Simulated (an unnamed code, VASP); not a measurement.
**One calculation of WSe2, two programs**

```
Se W
1.0
     3.30337    0.00000    0.00000
    -1.65168    2.86080    0.00000
     0.00000    0.00000   25.04000
Se W
2 1
Direct
  0.66667 0.33333 0.30634
  0.66667 0.33333 0.43873
  0.33333 0.66667 0.37250
```

Alike in both runs: task single point; functional PBEsol; dispersion D4; k mesh 12 × 12 × 1; occupations gaussian, width 0.04 eV; no spin polarisation.

|  | VASP | unnamed code |
| --- | --- | --- |
| version | VASP 6.6.1 | unnamed code |
| potentials or method | VASP PAW PBE potentials, release 64 (Se, W_sv), cutoff 400 eV | scalar-relativistic, plane waves, PAW |
| valence electrons in the cell | 26 | 46 |

The unnamed code gave:

```
gap on the k mesh at the Fermi level (eV) : 1.55
least direct gap on the mesh (eV)         : 1.55
rms of the force components (eV/Å)        : 0.011
```

Problem. Which values does VASP return?

Solution. gap on the k mesh at the Fermi level (eV): 1.55; least direct gap on the mesh (eV): 1.55; rms of the force components (eV/Å): 0.032.

VASP's potentials were made for PBE, not for PBEsol, and the unnamed code warns of the same on its side. VASP's potentials hold 26 valence electrons a cell and the unnamed code's 46, so a difference there can come from the potentials and not from the codes. The unnamed code's warnings: xc potential rough in thin density.

Spin-orbit coupling is off throughout.

Time and hardware:

|  | VASP | unnamed code |
| --- | --- | --- |
| wall time | not given | 9.8 s |
| run on | 1 core | 2 threads |
| processor | AMD EPYC 7R43 (Zen 3) | Intel Xeon Platinum 8259CL (Skylake/Cascade Lake) |
| launch command | `mpirun -np 1 vasp_std > vasp.out` | `dft run input.yaml --threads 2 --pin off --max-ram 5120MiB --backend cpu --events-out ev --progress --plain --runs-dir out` |

Each time is that of a single run on a host shared with other jobs, which can slow it. A run may also have computed things that aren't shown. The unnamed code was a development build. These times show the scale of the cost.
